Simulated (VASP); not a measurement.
# InGa3N4 (P-4m2) in VASP: notebook, part 2 of 2

VASP 6.6.1.

## Step 3: Single point, PBE

This run uses another cell than the first one, of 12.75 Å³/atom.

Input file INCAR:

```
ALGO = Normal
EDIFF = 1E-6
ENCUT = 600
GGA = PE
GGA_COMPAT = False
ISIF = 2
ISMEAR = 0
LASPH = True
LCHARG = False
LREAL = False
LWAVE = False
NBANDS = 46
NELM = 120
PREC = Accurate
SIGMA = 0.01
```

Input file KPOINTS:

```
k-points
0
Gamma
  8 8 4
```

Input file POSCAR:

```
InGa3N4
1.0
    3.2941713581      0.0000000000      0.0000000000
    0.0000000000      3.2941713581      0.0000000000
    0.0000000000      0.0000000000      9.3976498381
In Ga N
1 3 4
Direct
    0.0000000000      0.0000000000      0.0000000000
    0.5000000000      0.5000000000      0.2640453821
    0.0000000000      0.0000000000      0.5000000000
    0.5000000000      0.5000000000      0.7359546179
    0.5000000000      0.0000000000      0.1474187626
    0.0000000000      0.5000000000      0.3821500664
    0.5000000000      0.0000000000      0.6178499336
    0.0000000000      0.5000000000      0.8525812374
```

Potentials or basis: VASP PAW PBE potentials, release 64 (In_d, Ga_d, N).

Started as:

```console
$ cat potpaw_PBE.64/In_d/POTCAR potpaw_PBE.64/Ga_d/POTCAR potpaw_PBE.64/N/POTCAR > POTCAR
$ mpirun -np 1 vasp_std > vasp.out
```

OUTCAR:

```text
EDIFF = 1E-6
   ENCUT = 600
   GGA = PE
   ISIF = 2
   ISMEAR = 0
   LASPH = True
   LREAL = False
   NELM = 120
   PREC = Accurate

 ion  position               nearest neighbor table
   1  0.000  0.000  0.000-   5 2.15   8 2.15   8 2.15   5 2.15   2 3.40   4 3.40   2 3.40   2 3.40
                             4 3.40   4 3.40   2 3.40   4 3.40
   2  0.500  0.500  0.264-   5 1.98   5 1.98   6 1.99   6 1.99   1 3.40   1 3.40   1 3.40   1 3.40

[... 1396 lines left out ...]
  Total        0.0251624      0.0251624      0.0395924      0.0000000      0.0000000      0.0000000
  in kB        0.3953223      0.3953223      0.6220285      0.0000000      0.0000000      0.0000000
  external PRESSURE =       0.4708910 kB  Pullay stress =       0.0000000 kB

 VOLUME and BASIS-vectors are now :
 -----------------------------------------------------------------------------
  energy-cutoff  :      600.00
  volume of cell :      101.98
      direct lattice vectors                 reciprocal lattice vectors
     3.294171358  0.000000000  0.000000000     0.303566479  0.000000000  0.000000000
     0.000000000  3.294171358  0.000000000     0.000000000  0.303566479  0.000000000
     0.000000000  0.000000000  9.397649838     0.000000000  0.000000000  0.106409583

 POSITION                                       TOTAL-FORCE (eV/Angst)
 -----------------------------------------------------------------------------------
      0.00000      0.00000      0.00000         0.000000     -0.000000      0.000000
      1.64709      1.64709      2.48141         0.000000      0.000000     -0.001310
      0.00000      0.00000      4.69882         0.000000     -0.000000      0.000000
      1.64709      1.64709      6.91624        -0.000000      0.000000      0.001310
      1.64709      0.00000      1.38539         0.000000     -0.000000      0.010302
      0.00000      1.64709      3.59131         0.000000     -0.000000      0.001265
      1.64709      0.00000      5.80634         0.000000     -0.000000     -0.001265
      0.00000      1.64709      8.01226         0.000000     -0.000000     -0.010302
 -----------------------------------------------------------------------------------
    total drift:                                0.000000      0.000000     -0.000000

  FREE ENERGIE OF THE ION-ELECTRON SYSTEM (eV)
  ---------------------------------------------------
  free  energy   TOTEN  =       -46.8769862846 eV

  energy  without entropy=      -46.8769862846  energy(sigma->0) =      -46.87698628
```

Run time: 3.1 min. Hardware: 1 thread of Intel Xeon Platinum 8488C (Sapphire Rapids), shared host; peak memory 0.38 GiB.

Results:

```
Free energy            : -46.8770 eV
Pressure               : 0.0 GPa
Largest force          : 0.010 eV/Å
Band gap on the k mesh : 0.74 eV
```

Forces on the atoms (eV/Å):
```
In   0.000  0.000  0.000
Ga   0.000  0.000 -0.001
Ga   0.000  0.000  0.000
Ga   0.000  0.000  0.001
N    0.000  0.000  0.010
N    0.000  0.000  0.001
N    0.000  0.000 -0.001
N    0.000  0.000 -0.010
```

Levels at points of the mesh, in eV from the valence-band top:
| k point | band 34 | band 35 | band 36 | band 37 | band 38 | band 39 |
| --- | --- | --- | --- | --- | --- | --- |
| (0.00, 0.00, 0.00) | -0.20 | 0.00 | 0.00 | 0.74 | 3.24 | 3.88 |
| (0.50, 0.00, 0.00) | -0.98 | -0.94 | -0.39 | 3.59 | 3.78 | 5.48 |
| (0.50, 0.50, 0.00) | -2.53 | -2.53 | -2.33 | 3.12 | 3.12 | 5.89 |
| (0.00, 0.00, 0.50) | -0.64 | -0.27 | -0.27 | 2.13 | 2.55 | 3.61 |
| (0.50, 0.00, 0.50) | -1.21 | -1.19 | -0.40 | 4.13 | 4.26 | 4.86 |
| (0.50, 0.50, 0.50) | -2.93 | -2.86 | -2.71 | 4.03 | 4.03 | 4.53 |

Caveat: spin-orbit coupling is left out, which moves the levels of the heavy elements.

## Step 4: Single point, PBE (13.13 Å³/atom)

This run uses another cell than the first one, of 13.13 Å³/atom.

Input file INCAR:

```
ALGO     = Normal         # electronic algorithm
EDIFF    = 1E-6           # SCF threshold, eV
ENCUT    = 600            # plane-wave cutoff, eV
GGA      = PE             # functional
GGA_COMPAT= F            
ISIF     = 2              # what is computed and relaxed
ISMEAR   = 0              # smearing method
LASPH    = T              # aspherical terms in the spheres
LCHARG   = F              # write CHGCAR
LREAL    = F              # projectors in reciprocal space
LWAVE    = F              # write WAVECAR
NBANDS   = 46             # bands
NELM     = 120            # most SCF steps
PREC     = Accurate       # precision mode
SIGMA    = 0.02           # smearing width, eV
```

KPOINTS is that of step 3.

Input file POSCAR:

```
InGa3N4
1.0
    3.3273158290      0.0000000000      0.0000000000
    0.0000000000      3.3273158290      0.0000000000
    0.0000000000      0.0000000000      9.4871773986
In Ga N
1 3 4
Direct
    0.0000000000      0.0000000000      0.0000000000
    0.5000000000      0.5000000000      0.2638561372
    0.0000000000      0.0000000000      0.5000000000
    0.5000000000      0.5000000000      0.7361438628
    0.5000000000      0.0000000000      0.1471768469
    0.0000000000      0.5000000000      0.3820638486
    0.5000000000      0.0000000000      0.6179361514
    0.0000000000      0.5000000000      0.8528231531
```

Started as:

```console
$ cat potpaw_PBE.64/In_d/POTCAR potpaw_PBE.64/Ga_d/POTCAR potpaw_PBE.64/N/POTCAR > POTCAR
$ mpirun -np 1 vasp_std > vasp.out
```

Run time: 3.2 min. Hardware: 1 thread of Intel Xeon Platinum 8488C (Sapphire Rapids), shared host; peak memory 0.38 GiB.

It converged, with:

- Free energy: -46.8395 eV
- Pressure: -4.3 GPa
- Band gap on the k mesh: 0.59 eV

Forces on the atoms (eV/Å):
```
In   0.000  0.000  0.000
Ga   0.000  0.000  0.002
Ga   0.000  0.000  0.000
Ga   0.000  0.000 -0.002
N    0.000  0.000  0.002
N    0.000  0.000  0.002
N    0.000  0.000 -0.002
N    0.000  0.000 -0.002
```

Levels at points of the mesh, in eV from the valence-band top:
```tsv
k point	band 34	band 35	band 36	band 37	band 38	band 39
(0.00, 0.00, 0.00)	-0.19	0.00	0.00	0.59	3.21	3.77
(0.50, 0.00, 0.00)	-0.94	-0.90	-0.37	3.44	3.62	5.27
(0.50, 0.50, 0.00)	-2.43	-2.43	-2.23	3.11	3.11	5.74
(0.00, 0.00, 0.50)	-0.62	-0.25	-0.25	2.04	2.40	3.59
(0.50, 0.00, 0.50)	-1.17	-1.15	-0.37	3.99	4.12	4.65
(0.50, 0.50, 0.50)	-2.82	-2.76	-2.61	4.00	4.00	4.48
```

Caveat: the cell stands under tension; spin-orbit coupling is left out, which moves the levels of the heavy elements.

## Step 5: Single point, PBE (13.51 Å³/atom)

This run uses another cell than the first one, of 13.51 Å³/atom.

Input file INCAR:

```
ALGO     = Normal         # electronic algorithm
EDIFF    = 1E-6           # SCF threshold, eV
ENCUT    = 600            # plane-wave cutoff, eV
GGA      = PE             # functional
GGA_COMPAT= False        
ISIF     = 2              # what is computed and relaxed
ISMEAR   = 0              # smearing method
LASPH    = True           # aspherical terms in the spheres
LCHARG   = False          # write CHGCAR
LREAL    = False          # projectors in reciprocal space
LWAVE    = False          # write WAVECAR
NBANDS   = 46             # bands
NELM     = 120            # most SCF steps
PREC     = Accurate       # precision mode
SIGMA    = 0.02           # smearing width, eV
```

KPOINTS is that of step 4.

Input file POSCAR:

```
InGa3N4
1.0
    3.3597997819      0.0000000000      0.0000000000
    0.0000000000      3.3597997819      0.0000000000
    0.0000000000      0.0000000000      9.5756203501
In Ga N
1 3 4
Direct
    0.0000000000      0.0000000000      0.0000000000
    0.5000000000      0.5000000000      0.2636737495
    0.0000000000      0.0000000000      0.5000000000
    0.5000000000      0.5000000000      0.7363262505
    0.5000000000      0.0000000000      0.1469202957
    0.0000000000      0.5000000000      0.3819836714
    0.5000000000      0.0000000000      0.6180163286
    0.0000000000      0.5000000000      0.8530797043
```

Started as:

```console
$ cat potpaw_PBE.64/In_d/POTCAR potpaw_PBE.64/Ga_d/POTCAR potpaw_PBE.64/N/POTCAR > POTCAR
$ mpirun -np 1 vasp_std > vasp.out
```

Run time: 3.4 min. Hardware: 1 thread of Intel Xeon Platinum 8488C (Sapphire Rapids), shared host; peak memory 0.39 GiB.

The run converged. Its results:

```
Free energy            : -46.7260 eV
Pressure               : -7.9 GPa
Largest force          : 0.003 eV/Å
Band gap on the k mesh : 0.45 eV
```

Forces on the atoms (eV/Å):
```
In   0.000  0.000  0.000
Ga   0.000  0.000  0.003
Ga   0.000  0.000  0.000
Ga   0.000  0.000 -0.003
N    0.000  0.000 -0.002
N    0.000  0.000  0.001
N    0.000  0.000 -0.001
N    0.000  0.000  0.002
```

Levels at points of the mesh, in eV from the valence-band top:
```csv
k point,band 34,band 35,band 36,band 37,band 38,band 39
"(0.00, 0.00, 0.00)",-0.18,0.00,0.00,0.45,3.18,3.67
"(0.50, 0.00, 0.00)",-0.91,-0.87,-0.35,3.30,3.47,5.08
"(0.50, 0.50, 0.00)",-2.35,-2.35,-2.15,3.10,3.10,5.56
"(0.00, 0.00, 0.50)",-0.60,-0.24,-0.24,1.96,2.26,3.56
"(0.50, 0.00, 0.50)",-1.13,-1.11,-0.36,3.86,3.98,4.45
"(0.50, 0.50, 0.50)",-2.71,-2.66,-2.51,3.97,3.97,4.44
```

Caveat: the cell stands under tension; spin-orbit coupling is left out, which moves the levels of the heavy elements.

## Step 6: Summary

| task | cell | smearing | gap on the mesh (eV) | pressure (GPa) |
| --- | --- | --- | --- | --- |
| relaxation of shape and atoms at fixed volume | relaxed from a = 3.155, b = 3.155, c = 9.017 Å, 8 atoms | gaussian 0.02 eV | 1.33 | 26.6 |
| single point | a = 3.294, b = 3.294, c = 9.398 Å, 8 atoms | gaussian 0.01 eV | 0.74 | 0.0 |
| single point | a = 3.327, b = 3.327, c = 9.487 Å, 8 atoms | gaussian 0.02 eV | 0.59 | -4.3 |
| single point | a = 3.360, b = 3.360, c = 9.576 Å, 8 atoms | gaussian 0.02 eV | 0.45 | -7.9 |

Alike in all rows: level PBE; potentials or basis VASP PAW PBE potentials, release 64 (In_d, Ga_d, N); no spin polarisation; k mesh 8 × 8 × 4; cutoff (eV) 600.

Caveats: spin-orbit coupling is left out, which moves the levels of the heavy elements; the cell stands under tension (at least some runs).

Absolute energies hang on the potentials; compare differences alone.
